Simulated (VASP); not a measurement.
# MgO2 (I4/mcm) in VASP: a series of runs, part 2 of 3

VASP 6.6.1. The steps go on from the part before.

## Step 4: Relaxation of cell and atoms, PBE, target pressure 93.5 GPa, at which the enthalpy is minimised

This run uses another cell than the first one, of 8.63 Å³/atom, 1.347 times its volume.

Contents of INCAR:

```
SYSTEM = MgO2
ALGO = Normal
EDIFF = 1E-7
EDIFFG = -0.05
ENCUT = 600
GGA = PE
GGA_COMPAT = .False.
IBRION = 2
ISIF = 3
ISMEAR = 0
LASPH = .True.
LCHARG = .False.
LREAL = .False.
LWAVE = .False.
NELM = 120
NELMIN = 4
NSW = 80
PREC = Accurate
PSTRESS = 935.0
SIGMA = 0.1
```

Contents of KPOINTS:

```
k-points
0
Gamma
  6 6 6
  0 0 0
```

Contents of POSCAR:

```
MgO2
1.0
   -2.2358364300      2.2358364300      2.5899110000
    2.2358364300     -2.2358364300      2.5899110000
    2.2358364300      2.2358364300     -2.5899110000
Mg O
2 4
Direct
    0.2500000000      0.2500000000      0.0000000000
    0.7500000000      0.7500000000      0.0000000000
    0.1151000000      0.6151000000      0.7302000000
    0.6151000000      0.8849000000      0.5000000000
    0.8849000000      0.3849000000      0.2698000000
    0.3849000000      0.1151000000      0.5000000000
```

The run is started by

```
> cat potpaw_PBE.64/Mg/POTCAR potpaw_PBE.64/O/POTCAR > POTCAR
> mpirun -np 1 vasp_std > vasp.out
```

It took 9 min on 1 thread of AMD EPYC 7R13, shared host; peak memory 0.2 GiB.

The run converged. Its results:

```yaml
Free_energy: -28.5499 eV
Relaxed_volume: 6.40 Å³/atom
Relaxed_cell: a = 3.706 Å, b = 3.706 Å, c = 3.706 Å, α = 114.33°, β = 114.33°, γ = 100.14°
Space_group_after_relaxing_to_0.05_Å: I4/mcm (No. 140)
Energy_change_on_relaxing_the_enthalpy_is_what_falls: +503.7 meV/atom
Ionic_steps: 11
Pressure_after_relaxing: 93.5 GPa
Largest_force_after_relaxing: 0.023 eV/Å
Band_gap_on_the_k_mesh: 3.70 eV, indirect (least direct gap 4.61 eV)
```

Forces on the atoms (eV/Å):
```
Mg   0.000  0.000  0.000
Mg   0.000  0.000  0.000
O   -0.016 -0.016  0.000
O    0.016 -0.016  0.000
O    0.016  0.016  0.000
O   -0.016  0.016  0.000
```

Stress tensor (GPa, compression positive):
```
93.26  0.00  0.00
 0.00 93.26  0.00
 0.00  0.00 93.89
```

Step by step:
| step | energy change (eV) | largest force (eV/Å) | pressure (GPa) | volume (Å³) |
| --- | --- | --- | --- | --- |
| 1 | 0.0000 | 1.1474 | 4.85 | 51.79 |
| 2 | 30.9683 | 6.6805 | 691.79 | 23.57 |
| 3 | 2.2969 | 3.4835 | 76.14 | 40.38 |
| 4 | 2.8575 | 3.6857 | 89.02 | 39.24 |
| 5 | 3.2513 | 3.8150 | 97.84 | 38.54 |
| 6 | 6.1477 | 4.5643 | 132.28 | 36.02 |
| 7 | 3.3462 | 0.0975 | 100.42 | 37.88 |
| 8 | 3.3384 | 0.1595 | 100.32 | 37.89 |
| 9 | 2.6573 | 0.0693 | 85.19 | 39.07 |
| 10 | 3.0193 | 0.0528 | 93.28 | 38.42 |
| 11 | 3.0221 | 0.0233 | 93.47 | 38.42 |

Final structure:
```yaml
crystal:
  lattice:
    - [-2.00945, 2.00945, 2.37844]
    - [2.00945, -2.00945, 2.37844]
    - [2.00945, 2.00945, -2.37844]
  atoms:
    - { symbol: Mg, position: [0.25000, 0.25000, 0.00000] }
    - { symbol: Mg, position: [0.75000, 0.75000, 0.00000] }
    - { symbol: O, position: [0.12448, 0.62448, 0.74895] }
    - { symbol: O, position: [0.62448, 0.87552, 0.50000] }
    - { symbol: O, position: [0.87552, 0.37552, 0.25105] }
    - { symbol: O, position: [0.37552, 0.12448, 0.50000] }
```

Levels at points of the mesh, in eV from the valence-band top:
```
           k point  band 12  band 13  band 14  band 15  band 16  band 17
(0.00, 0.00, 0.00)    -3.82    -3.82    -0.51     5.08     5.08     8.20
(0.50, 0.00, 0.00)    -2.80    -2.34    -2.34     3.78     3.78    11.00
(0.50, 0.50, 0.00)    -2.81    -2.53    -1.60     4.41     4.82    10.57
(0.50, 0.50, 0.50)    -1.63    -1.63     0.00     4.84     4.84    12.23
```

Caveat: the cell is relaxed towards a set pressure, so the enthalpy falls and the energy may rise; the volume moved by over 15 % at a fixed basis, so the end points are rough; the relaxation stopped at a loose force limit of 0.05 eV/Å, so its end isn't a converged minimum. A k mesh can miss the band edges.

## Step 5: Relaxation of cell and atoms, PBE, target pressure 93.5 GPa, at which the enthalpy is minimised

Contents of INCAR:

```
SYSTEM = MgO2
  PREC = Accurate
  ENCUT = 600
  EDIFF = 1E-7
  ISMEAR = 0
  SIGMA = 0.1
  LREAL = .FALSE.
  LASPH = .TRUE.
  NELM = 120
  ALGO = Normal
  ISIF = 3
  LWAVE = .FALSE.
  LCHARG = .FALSE.
  GGA = PE
  IBRION = 2
  NSW = 80
  EDIFFG = -0.05
  PSTRESS = 935.0
  GGA_COMPAT = .FALSE.
  NELMIN = 4
```

Contents of KPOINTS:

```
regular mesh
0
G
  8 8 8
  0 0 0
```

Contents of POSCAR:

```
MgO2
1.0
   -2.0093401352      2.0093401352      2.3807203008
    2.0093401352     -2.0093401352      2.3807203008
    2.0093401352      2.0093401352     -2.3807203008
Mg O
2 4
Direct
    0.2500000000      0.2500000000      0.0000000000
    0.7500000000      0.7500000000      0.0000000000
    0.1239132436      0.6239132436      0.7478264871
    0.6239132436      0.8760867564      0.5000000000
    0.8760867564      0.3760867564      0.2521735129
    0.3760867564      0.1239132436      0.5000000000
```

The run is started by

```
> cat potpaw_PBE.64/Mg/POTCAR potpaw_PBE.64/O/POTCAR > POTCAR
> mpirun -np 1 vasp_std > vasp.out
```

Run time: 2.6 min. Hardware: 1 thread of AMD EPYC 7R13, shared host; peak memory 0.17 GiB.

Results (log left out):

```yaml
Free_energy: -28.5036 eV
Relaxed_volume: 6.41 Å³/atom
Relaxed_cell: a = 3.707 Å, b = 3.707 Å, c = 3.707 Å, α = 114.34°, β = 114.34°, γ = 100.12°
Space_group_after_relaxing_to_0.05_Å: I4/mcm (No. 140)
Energy_change_on_relaxing_the_enthalpy_is_what_falls: +0.8 meV/atom
Ionic_steps: 3
Pressure_after_relaxing: 93.2 GPa
Band_gap_on_the_k_mesh: 3.66 eV, indirect (least direct gap 4.63 eV)
```

Stress tensor (GPa, compression positive):
```
93.02  0.00  0.00
 0.00 93.02  0.00
 0.00  0.00 93.46
```

The path:
```csv
step,energy change (eV),largest force (eV/Å),pressure (GPa),volume (Å³)
1,0.0000,0.2309,93.33,38.45
2,0.0290,0.5196,92.90,38.41
3,0.0048,0.0007,93.17,38.44
```

Final structure:
```
Mg O
1.0
    -2.00953    2.00953    2.37959
     2.00953   -2.00953    2.37959
     2.00953    2.00953   -2.37959
Mg O
2 4
Direct
  0.25000 0.25000 0.00000
  0.75000 0.75000 0.00000
  0.12449 0.62449 0.74897
  0.62449 0.87551 0.50000
  0.87551 0.37551 0.25103
  0.37551 0.12449 0.50000
```

Levels at points of the mesh, in eV from the valence-band top:
```tsv
k point	band 12	band 13	band 14	band 15	band 16	band 17
(0.00, 0.00, 0.00)	-3.82	-3.82	-0.51	5.07	5.07	8.18
(0.50, 0.00, 0.00)	-2.80	-2.34	-2.34	3.77	3.77	10.99
(0.50, 0.50, 0.00)	-2.81	-2.53	-1.60	4.41	4.81	10.55
(0.50, 0.50, 0.50)	-1.64	-1.64	0.00	4.84	4.84	12.21
```

Caveat: the cell is relaxed towards a set pressure, so the enthalpy falls and the energy may rise; the relaxation stopped at a loose force limit of 0.05 eV/Å, so its end isn't a converged minimum. A k mesh can miss the band edges.

## Step 6: Relaxation of cell and atoms, PBE, target pressure 93.5 GPa, at which the enthalpy is minimised

Contents of INCAR:

```
SYSTEM = MgO2
PREC     = Accurate       ! precision mode
ENCUT    = 600            ! plane-wave cutoff, eV
EDIFF    = 1E-7           ! SCF threshold, eV
ISMEAR   = 0              ! smearing method
SIGMA    = 0.01           ! smearing width, eV
LREAL    = .False.        ! projectors in reciprocal space
LASPH    = .True.         ! aspherical terms in the spheres
NELM     = 120            ! most SCF steps
ALGO     = Normal         ! electronic algorithm
ISIF     = 3              ! what is computed and relaxed
LWAVE    = .False.        ! write WAVECAR
LCHARG   = .False.        ! write CHGCAR
GGA      = PE             ! functional
IBRION   = 2              ! ionic algorithm
NSW      = 80             ! ionic steps
EDIFFG   = -0.002         ! ionic threshold
PSTRESS  = 935.0        
GGA_COMPAT= .False.      
NELMIN   = 4
```

Contents of KPOINTS:

```
regular mesh
0
Gamma
  8 8 8
  0 0 0
```

POSCAR, as its differences from that of step 5:

```diff
@@ -10,5 +10,5 @@
     0.7500000000      0.7500000000      0.0000000000
-    0.1239132436      0.6239132436      0.7478264871
+    0.1239132436      0.6239132436      0.7478264872
     0.6239132436      0.8760867564      0.5000000000
-    0.8760867564      0.3760867564      0.2521735129
+    0.8760867564      0.3760867564      0.2521735128
     0.3760867564      0.1239132436      0.5000000000
```

Potentials or basis: VASP PAW PBE potentials, release 64 (Mg, O).

The run is started by

```
> cat potpaw_PBE.64/Mg/POTCAR potpaw_PBE.64/O/POTCAR > POTCAR
> mpirun -np 1 vasp_std > vasp.out
```

OUTCAR:

```text
SYSTEM = MgO2
   PREC = Accurate
   ENCUT = 600
   EDIFF = 1E-7
   ISMEAR = 0
   LREAL = .False.
   LASPH = .True.
   NELM = 120
   ISIF = 3
   GGA = PE
   IBRION = 2
   NSW = 80
   EDIFFG = -0.002
   PSTRESS = 935.0
   NELMIN = 4

 ion  position               nearest neighbor table
   1  0.250  0.250  0.000-   4 1.99   3 1.99   5 1.99   6 1.99   6 1.99   4 1.99   3 1.99   5 1.99
                             2 2.38   2 2.38   2 2.84   2 2.84   2 2.84   2 2.84
   2  0.750  0.750  0.000-   6 1.99   3 1.99   4 1.99   5 1.99   4 1.99   6 1.99   5 1.99   3 1.99
                             1 2.38   1 2.38   1 2.84   1 2.84   1 2.84   1 2.84
   3  0.124  0.624  0.748-   5 1.41   2 1.99   1 1.99   1 1.99   2 1.99
   4  0.624  0.876  0.500-   6 1.41   2 1.99   1 1.99   2 1.99   1 1.99
   5  0.876  0.376  0.252-   3 1.41   2 1.99   1 1.99   2 1.99   1 1.99
   6  0.376  0.124  0.500-   4 1.41   1 1.99   2 1.99   1 1.99   2 1.99

  LATTYP: Found a body centered tetragonal cell.
 ALAT       =     4.0186802704
[... 450 lines left out ...]
  ext. energy  EPLUGINS =         0.00000000
  ---------------------------------------------------
  free energy    TOTEN  =       -28.49023192 eV

  energy without entropy =      -28.49023192  energy(sigma->0) =      -28.49023192

 E-fermi :   8.5176     XC(G=0): -12.9943

 val. band max:        8.4449964518   @ k =   0.5000   0.5000   0.5000
 cond. band min:      12.1058756501   @ k =  -0.2500   0.2500   0.0000
 fundamental gap:      3.6608791983
 Fermi energy:         8.5175615828

 k-point     1 :       0.0000    0.0000    0.0000
  band No.  band energies     occupation
      1     -17.0511      2.00000
      2     -13.8741      2.00000
      3      -8.1255      2.00000
      4      -8.1255      2.00000
      5      -0.3471      2.00000
      6      -0.2595      2.00000
[... 481 lines left out ...]
      5      -0.9424      2.00000
      6      -0.9424      2.00000
[... 10 lines left out ...]
     17      19.4747      0.00000
     18      19.4747      0.00000

 [... further k-points ...]
[... 5 lines left out ...]
  --------------------------------------------------------------------------------------
  -------------------------------------------------------------------------------------
  Total       22.4178047     22.4178047     22.4151638      0.0000000      0.0000000      0.0000000
  in kB      934.9988939    934.9988939    934.8887473      0.0000000      0.0000000      0.0000000
  external PRESSURE =      -0.0378217 kB  Pullay stress =     935.0000000 kB
[... 25 lines left out ...]
  energy  without entropy=      -28.4902319198  energy(sigma->0) =      -28.49023192

  enthalpy is  TOTEN    =        -6.0724006491 eV   P V=       22.4178312707

 reached required accuracy - stopping structural energy minimisation
```

CONTCAR:

```text
MgO2
   1.00000000000000
    -2.0087397766331776    2.0087397766331776    2.3800452682073638
     2.0087397766331776   -2.0087397766331776    2.3800452682073638
     2.0087397766331776    2.0087397766331776   -2.3800452682073638
  Mg              O
     2     4
Direct
     0.2500000000000000    0.2500000000000000    1.0000000000000000
     0.7500000000000000    0.7500000000000000    1.0000000000000000
     0.1245107162704914    0.6245107162704914    0.7490214325409827
     0.6245107162704914    0.8754892837295086    0.5000000000000000
     0.8754892837295086    0.3754892837295086    0.2509785674590173
     0.3754892837295086    0.1245107162704914    0.5000000000000000

  0.00000000E+00  0.00000000E+00  0.00000000E+00
  0.00000000E+00  0.00000000E+00  0.00000000E+00
  0.00000000E+00  0.00000000E+00  0.00000000E+00
  0.00000000E+00  0.00000000E+00  0.00000000E+00
  0.00000000E+00  0.00000000E+00  0.00000000E+00
  0.00000000E+00  0.00000000E+00  0.00000000E+00
```

It took 5.2 min on 1 thread of AMD EPYC 7R13, shared host; peak memory 0.17 GiB.

What came out:

```yaml
Free_energy: -28.4902 eV
Relaxed_volume: 6.40 Å³/atom
Relaxed_cell: a = 3.706 Å, b = 3.706 Å, c = 3.706 Å, α = 114.36°, β = 114.36°, γ = 100.09°
Space_group_after_relaxing_to_0.05_Å: I4/mcm (No. 140)
Energy_change_on_relaxing_the_enthalpy_is_what_falls: +3.0 meV/atom
Ionic_steps: 7
Pressure_after_relaxing: 93.5 GPa
Band_gap_on_the_k_mesh: 3.66 eV, indirect (least direct gap 4.63 eV)
```

Step by step:
```tsv
step	energy change (eV)	largest force (eV/Å)	pressure (GPa)	volume (Å³)
1	0.0000	0.2309	93.33	38.45
2	0.0290	0.5196	92.90	38.41
3	0.0048	0.0007	93.17	38.44
4	0.0425	0.0003	94.04	38.37
5	0.0215	0.0005	93.55	38.41
6	0.0211	0.0005	93.55	38.41
7	0.0182	0.0017	93.50	38.41
```

Final structure:
```
Mg O
1.0
    -2.00874    2.00874    2.38005
     2.00874   -2.00874    2.38005
     2.00874    2.00874   -2.38005
Mg O
2 4
Cartesian
  2.0087 2.0087 -1.1900
  2.0087 2.0087 1.1900
  2.5090 0.5002 0.0000
  1.5085 0.5002 2.3800
  -0.5002 1.5085 2.3800
  0.5002 1.5085 0.0000
```

Caveat: the cell is relaxed towards a set pressure, so the enthalpy falls and the energy may rise.

(Part 2 of 3 ends here.)
